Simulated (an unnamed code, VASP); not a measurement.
**One calculation of AlIr, two programs**

Contents of INCAR:

```
  PREC = Accurate
  ENCUT = 400
  EDIFF = 1E-6
  ISMEAR = 1
  SIGMA = 0.1
  LREAL = False
  LASPH = True
  NELM = 120
  ALGO = Normal
  ISIF = 2
  LWAVE = False
  LCHARG = False
  LDIPOL = True
  IDIPOL = 3
  DIPOL = 0.5 0.5 0.500
  GGA = PS
  NBANDS = 69
  GGA_COMPAT = False
  NELMDL = -8
```

File KPOINTS:

```
regular mesh
0
Gamma
  16 12 1
```

Contents of POSCAR:

```
AlIr
1.0
    4.2270035121      0.0000000000      0.0000000000
    0.0000000000      5.1770008500      0.0000000000
    0.0000000000      0.0000000000     23.7618671665
Ir Al
9 9
Direct
    0.0000000000     -0.0239990438      0.3028117395
    0.5000000000      0.6486959384      0.3451059820
    0.0000000000      0.3261244496      0.3993010304
    0.5000000000     -0.0023614916      0.4489657033
    0.0000000000      0.6666666569      0.4999999922
    0.5000000000      0.3356948139      0.5510342956
    0.0000000000      0.0072089262      0.6006989768
    0.5000000000      0.6846373791      0.6548940239
    0.0000000000      0.3573323686      0.6971882570
    0.0000000000      0.4775409486      0.2958072756
    0.5000000000      0.1569116789      0.3396267174
    0.0000000000      0.8247089847      0.3983988720
    0.5000000000      0.4978420051      0.4469673445
    0.0000000000      0.1666666640      0.4999999992
    0.5000000000      0.8354913285      0.5530326547
    0.0000000000      0.5086243594      0.6016011273
    0.5000000000      0.1764216571      0.6603732843
    0.0000000000      0.8557923763      0.7041927246
```

Input for the unnamed code:

```yaml
crystal:
  lattice:
    - [4.2270035121, 0.0, 0.0]
    - [0.0, 5.17700085, 0.0]
    - [0.0, 0.0, 23.7618671665]
  atoms:
    - { symbol: Ir, position: [0.0, -0.0239990438, 0.3028117395] }
    - { symbol: Al, position: [0.0, 0.4775409486, 0.2958072756] }
    - { symbol: Ir, position: [0.5, 0.6486959384, 0.345105982] }
    - { symbol: Al, position: [0.5, 0.1569116789, 0.3396267174] }
    - { symbol: Ir, position: [0.0, 0.3261244496, 0.3993010304] }
    - { symbol: Al, position: [0.0, 0.8247089847, 0.398398872] }
    - { symbol: Ir, position: [0.5, -0.0023614916, 0.4489657033] }
    - { symbol: Al, position: [0.5, 0.4978420051, 0.4469673445] }
    - { symbol: Ir, position: [0.0, 0.6666666569, 0.4999999922] }
    - { symbol: Al, position: [0.0, 0.166666664, 0.4999999992] }
    - { symbol: Ir, position: [0.5, 0.3356948139, 0.5510342956] }
    - { symbol: Al, position: [0.5, 0.8354913285, 0.5530326547] }
    - { symbol: Ir, position: [0.0, 0.0072089262, 0.6006989768] }
    - { symbol: Al, position: [0.0, 0.5086243594, 0.6016011273] }
    - { symbol: Ir, position: [0.5, 0.6846373791, 0.6548940239] }
    - { symbol: Al, position: [0.5, 0.1764216571, 0.6603732843] }
    - { symbol: Ir, position: [0.0, 0.3573323686, 0.697188257] }
    - { symbol: Al, position: [0.0, 0.8557923763, 0.7041927246] }
basis:
  ecutwfc: 420
kpoints:
  mp_grid: { grid: [16, 12, 1] }
hamiltonian:
  xc: pbesol
  pseudopotentials: { kind: paw, paw: { folder: soft_1 } }
scf:
  occupations: { method: methfessel_paxton, width: 0.1 }
  n_extra_bands: 12
  max_iter: 160
output:
  forces: true
  eigenvalues: true
  write_density: true
  write_potential: true
  elf: true
  volumetric_format: npy
efield:
  axis: 3
  dipole_correction: true
```

Alike in both runs: task single point; functional PBEsol; k mesh 16 × 12 × 1; occupations methfessel-paxton of order 1, width 0.1 eV; no spin polarisation.

|  | VASP | unnamed code |
| --- | --- | --- |
| version | VASP 6.6.1 | unnamed code |
| potentials or method | VASP PAW PBE potentials, release 64 (Ir, Al), cutoff 400 eV | scalar-relativistic, plane waves, PAW |
| valence electrons in the cell | 108 | 180 |

```tsv
	VASP	unnamed code	unnamed code less VASP
gap on the k mesh at the Fermi level (eV)	none	none	-
rms of the force components (eV/Å)	0.014	0.005	-0.0090
```

VASP's potentials were made for PBE, not for PBEsol, and the unnamed code warns of the same on its side. A gap of «none» marks a metal or a gap that the smearing closes. With one functional, cell and mesh, what is left measures potentials, basis and numerics. VASP's potentials hold 108 valence electrons a cell and the unnamed code's 180, so a difference there can come from the potentials and not from the codes. The unnamed code's warnings: xc potential rough in thin density.

Neither program's run includes spin-orbit coupling.

How long it took:

- unnamed code: 132 s of wall time on 4 threads of an Intel Xeon Platinum 8259CL (Skylake/Cascade Lake), started by `dft run input.yaml --threads 4 --pin off --max-ram 10240MiB --backend cpu --events-out ev --progress --plain --runs-dir out`.

Each time is that of a single run on a shared host, so it is rough. A time includes anything else that the run computed. The unnamed code was a development build.
